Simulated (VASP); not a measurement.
# W (Im-3m) in VASP: relaxation of volume and atoms at fixed shape with r2SCAN

Aim: the relaxation of volume and atoms at fixed shape of W with r2SCAN.

Program: VASP 6.6.1. These are calculated values, not measurements. Logs are shortened: lines on timing, memory, paths and dates and some standing lists are left out, and cuts for length are marked.

**1. The cell of the first run**

It takes space group Im-3m (No. 229, cubic). The conventional cell has a = 3.160 Å, b = 3.160 Å, c = 3.160 Å, α = 90.00°, β = 90.00°, γ = 90.00°. Within 3.6 Å of W (site symmetry m-3m) lie 14 W at 2.74 to 3.16 Å.

**2. Relaxation of volume and atoms at fixed shape, r2SCAN**

POSCAR reads:

```
W
1.0
    3.1600000000      0.0000000000      0.0000000000
    0.0000000000      3.1600000000      0.0000000000
    0.0000000000      0.0000000000      3.1600000000
W
2
Direct
    0.0000000000      0.0000000000      0.0000000000
    0.5000000000      0.5000000000      0.5000000000
```

INCAR.step1 reads:

```
ALGO = Normal
EDIFF = 1E-5
EDIFFG = -0.005
ENCUT = 550
GGA = PE
GGA_COMPAT = F
IBRION = 2
ISIF = 3
ISMEAR = -1
LASPH = T
LCHARG = F
LREAL = F
LWAVE = T
NELM = 120
NELMIN = 4
NSW = 100
PREC = Accurate
SIGMA = 0.05
```

INCAR.step2 reads:

```
ALGO = Normal
EDIFF = 1E-7
EDIFFG = -0.02
ENCUT = 550
GGA_COMPAT = F
IBRION = 2
ISIF = 8
ISMEAR = -1
ISTART = 1
LASPH = T
LCHARG = F
LMIXTAU = T
LREAL = F
LWAVE = F
METAGGA = R2SCAN
NELM = 120
NELMIN = 4
NSW = 80
PREC = Accurate
SIGMA = 0.05
```

KPOINTS reads:

```
k-points
0
Gamma
  7 7 7
```

Potentials or basis: VASP PAW PBE potentials, release 64 (W_sv).

The run is started by

```bash
$ cat potpaw_PBE.64/W_sv/POTCAR > POTCAR
$ cp INCAR.step1 INCAR
$ mpirun -np 1 vasp_std > vasp.out
$ cp INCAR.step2 INCAR
$ mpirun -np 1 vasp_std > vasp.out
```

OUTCAR:

```text
EDIFF = 1E-7
   EDIFFG = -0.02
   ENCUT = 550
   IBRION = 2
   ISIF = 8
   ISMEAR = -1
   ISTART = 1
   LASPH = T
   LREAL = F
   METAGGA = R2SCAN
   NELM = 120
   NELMIN = 4
   NSW = 80
   PREC = Accurate

 ion  position               nearest neighbor table
   1  0.000  0.000  0.000-   2 2.74   2 2.74   2 2.74   2 2.74   2 2.74   2 2.74   2 2.74   2 2.74

   2  0.500  0.500  0.500-   1 2.74   1 2.74   1 2.74   1 2.74   1 2.74   1 2.74   1 2.74   1 2.74

  LATTYP: Found a simple cubic cell.
 ALAT       =     3.1600000000

  Lattice vectors:

 A1 = (   3.1600000000,   0.0000000000,   0.0000000000)
 A2 = (   0.0000000000,   3.1600000000,   0.0000000000)
 A3 = (   0.0000000000,   0.0000000000,   3.1600000000)

Analysis of symmetry for initial positions (statically):
=====================================================================
 Subroutine PRICEL returns following result:

  LATTYP: Found a body centered cubic cell.
 ALAT       =     3.1600000000

  Lattice vectors:

 A1 = (   1.5800000000,   1.5800000000,  -1.5800000000)
 A2 = (  -1.5800000000,   1.5800000000,   1.5800000000)
 A3 = (   1.5800000000,  -1.5800000000,   1.5800000000)

   2 primitive cells build up your supercell.

 Routine SETGRP: Setting up the symmetry group for a
 simple cubic supercell.

 Subroutine GETGRP returns: Found 48 space group operations
 (whereof 48 operations were pure point group operations)
 out of a pool of 48 trial point group operations.

The static configuration has the point symmetry O_h .

Analysis of symmetry for dynamics (positions and initial velocities):
=====================================================================
 Subroutine PRICEL returns following result:

  LATTYP: Found a body centered cubic cell.
 ALAT       =     3.1600000000

  Lattice vectors:

 A1 = (   1.5800000000,   1.5800000000,  -1.5800000000)
 A2 = (  -1.5800000000,   1.5800000000,   1.5800000000)
 A3 = (   1.5800000000,  -1.5800000000,   1.5800000000)

   2 primitive cells build up your supercell.

 Routine SETGRP: Setting up the symmetry group for a
 simple cubic supercell.

 Subroutine GETGRP returns: Found 48 space group operations
 (whereof 48 operations were pure point group operations)
 out of a pool of 48 trial point group operations.

The dynamic configuration has the point symmetry O_h .

[... 75 lines left out ...]
   total plane-waves  NPLWV =  13824
   dimension x,y,z NGX =    24 NGY =   24 NGZ =   24
   dimension x,y,z NGXF=    48 NGYF=   48 NGZF=   48
   ions per type =               2
   NGX,Y,Z   is equivalent  to a cutoff of  12.63, 12.63, 12.63 a.u.
   NGXF,Y,Z  is equivalent  to a cutoff of  25.25, 25.25, 25.25 a.u.
 SYSTEM =  unknown system
   PREC   = accura    normal or accurate (medium, high low for compatibility)
   ISTART =      1    job   : 0-new  1-cont  2-samecut
   ICHARG =      0    charge: 1-file 2-atom 10-const
   ISPIN  =      1    spin polarized calculation?
   LNONCOLLINEAR =      F non collinear calculations
   LSORBIT =      F    spin-orbit coupling
   LASPH  =      T    aspherical Exc in radial PAW
   ENCUT  =  550.0 eV  40.42 Ry    6.36 a.u.   6.04  6.04  6.04*2*pi/ulx,y,z
   NELM   =    120;   NELMIN=  4; NELMDL=  0     # of ELM steps
   EDIFF  = 0.1E-06   stopping-criterion for ELM
   LREAL  =      F    real-space projection
   EDIFFG = -.2E-01   stopping-criterion for IOM
   NSW    =     80    number of steps for IOM
   IBRION =      2    ionic relax: 0-MD 1-quasi-New 2-CG
   NFREE  =      1    steps in history (QN), initial steepest desc. (CG)
   ISIF   =      8    stress and relaxation
   ISYM   =      2    0-nonsym 1-usesym 2-fastsym
   POTIM  = 0.5000    time-step for ionic-motion
   TEBEG  =    0.0;   TEEND  =   0.0 temperature during run
   PSTRESS=    0.0 pullay stress
   NELECT =      28.0000    total number of electrons
   NUPDOWN=      -1.0000    fix difference up-down
   EMIN   =  10.00;   EMAX   =-10.00  energy-range for DOS
   EFERMI =   0.00;   METHOD = LEGACY
   ISMEAR =    -1;   SIGMA  =   0.05  broadening in eV -4-tet -1-fermi 0-gaus
   EFERMI_NEDOS =   21; number of points for ismear=-14 and -15
   IALGO  =     38    algorithm
   IMIX   =      4    mixing-type and parameters
     AMIX     =   0.40;   BMIX     =  1.00
     AMIX_MAG =   1.60;   BMIX_MAG =  1.00
  volume/ion in A,a.u.               =      15.78       106.47
  Fermi-wavevector in a.u.,A,eV,Ry     =   1.573163  2.972847 33.672273  2.474842
  Thomas-Fermi vector in A             =   2.674489
   LORBIT       =      0    0 simple, 1 ext, 2 COOP (PROOUT), +10 PAW based schemes
   METAGGA = R2SCAN    functional components
   LHFCALC =     F    Hartree Fock is set to
   AEXX    =    0.0000 exact exchange contribution
   IVDW    =     0    specifies the selected vdW correction
   LEPSILON=     F    determine dielectric tensor
   LRPA    =     F    only Hartree local field effects (RPA)
 conjugate gradient relaxation of ions
 non-spin polarized calculation
  energy-cutoff  :      550.00
  volume of cell :       31.55
 maximum number of plane-waves:       940
   NGX = 13   NGY = 13   NGZ = 13

--------------------------------------- Ionic step        1  -------------------------------------------

 number of electron      28.0000001 magnetization

 Free energy of the ion-electron system (eV)
  ---------------------------------------------------
  ext. energy  EPLUGINS =         0.00000000
  ---------------------------------------------------
  free energy    TOTEN  =      -102.66737981 eV

  energy without entropy =     -102.65592888  energy(sigma->0) =     -102.66165435

------------------------ aborting loop because EDIFF is reached ----------------------------------------

  FORCE on cell =-STRESS in cart. coord.  units (eV):
  Direction    XX          YY          ZZ          XY          YZ          ZX
  --------------------------------------------------------------------------------------
  -------------------------------------------------------------------------------------
  Total        0.9505083      0.9505083      0.9505083     -0.0000000     -0.0000000      0.0000000
  in kB       48.2619949     48.2619949     48.2619949     -0.0000000     -0.0000000      0.0000000
  external PRESSURE =      48.2619949 kB  Pullay stress =       0.0000000 kB
[... 59 lines left out ...]
--------------------------------------- Ionic step        3  -------------------------------------------

 number of electron      27.9999996 magnetization

 Free energy of the ion-electron system (eV)
  ---------------------------------------------------
  ext. energy  EPLUGINS =         0.00000000
  ---------------------------------------------------
  free energy    TOTEN  =      -102.67422994 eV

  energy without entropy =     -102.66277570  energy(sigma->0) =     -102.66850282

 E-fermi :  11.1998     XC(G=0): -14.8973

 val. band max:       11.1845142704   @ k =   0.2857   0.0000   0.0000
 cond. band min:      11.2215657353   @ k =   0.2857   0.2857   0.0000
 fundamental gap:      0.0370514649
 Fermi energy:        11.1997574895

 k-point     1 :       0.0000    0.0000    0.0000
  band No.  band energies     occupation
      1     -65.0028      2.00000
      2     -64.7512      2.00000
      3     -28.8023      2.00000
      4     -28.8023      2.00000
      5     -28.8023      2.00000
      6     -27.8761      2.00000
[... 438 lines left out ...]
  FREE ENERGIE OF THE ION-ELECTRON SYSTEM (eV)
  ---------------------------------------------------
  free  energy   TOTEN  =      -102.6742299377 eV

  energy  without entropy=     -102.6627757048  energy(sigma->0) =     -102.66850282

 reached required accuracy - stopping structural energy minimisation
```

OUTCAR.step1:

```text
EDIFF = 1E-5
   EDIFFG = -0.005
   ENCUT = 550
   GGA = PE
   IBRION = 2
   ISIF = 3
   ISMEAR = -1
   LASPH = T
   LREAL = F
   NELM = 120
   NELMIN = 4
   NSW = 100
   PREC = Accurate
[... 824 lines left out ...]
 cond. band min:      11.2857733404   @ k =   0.4286   0.1429   0.0000
 fundamental gap:      0.1416570387
 Fermi energy:        11.1697066164

 k-point     1 :       0.0000    0.0000    0.0000
  band No.  band energies     occupation
      1     -63.0976      2.00000
      2     -62.8849      2.00000
      3     -27.5302      2.00000
      4     -27.5302      2.00000
      5     -27.5302      2.00000
      6     -26.6883      2.00000
[... 438 lines left out ...]
  FREE ENERGIE OF THE ION-ELECTRON SYSTEM (eV)
  ---------------------------------------------------
  free  energy   TOTEN  =       -25.8784955899 eV

  energy  without entropy=      -25.8660939612  energy(sigma->0) =      -25.87229478

 reached required accuracy - stopping structural energy minimisation
```

It used 120 s of CPU time on 1 thread of Intel Xeon 8481C, on a shared host.

Results:

```yaml
Free_energy: -102.6742 eV
Relaxed_volume: 16.01 Å³/atom
Relaxed_cell: a = 3.176 Å, b = 3.176 Å, c = 3.176 Å, α = 90.00°, β = 90.00°, γ = 90.00°
Space_group_after_relaxing_to_0.1_Å: Im-3m (No. 229)
Energy_gained_by_relaxing: 3.4 meV/atom
Ionic_steps: 3
Pressure_after_relaxing: -0.1 GPa
Band_gap_on_the_k_mesh: zero (bands 14 and 15 overlap by 0.20 eV)
```

The path:
| step | energy change (eV) | largest force (eV/Å) | pressure (GPa) | volume (Å³) |
| --- | --- | --- | --- | --- |
| 1 | 0.0000 | 0.0000 | 4.83 | 31.55 |
| 2 | 0.0815 | 0.0000 | -15.36 | 33.78 |
| 3 | -0.0069 | 0.0000 | -0.10 | 32.03 |

Final structure:
```
CELL_PARAMETERS angstrom
3.17572 0.00000 0.00000
0.00000 3.17572 0.00000
0.00000 0.00000 3.17572
ATOMIC_POSITIONS crystal
W 0.00000 0.00000 0.00000
W 0.50000 0.50000 0.50000
```

Levels at points of the mesh, in eV from the Fermi level:
```tsv
k point	band 11	band 12	band 13	band 14	band 15	band 16	band 17	band 18
(0.00, 0.00, 0.00)	-5.99	-1.33	-1.33	-1.33	2.48	2.48	5.20	5.20
```

Caveat: the PAW data sets were made with another functional, which shifts forces and pressure a little; spin-orbit coupling is left out, which moves the levels of the heavy elements.

The gap in the log of VASP goes by the Fermi energy; the results here count the filled bands.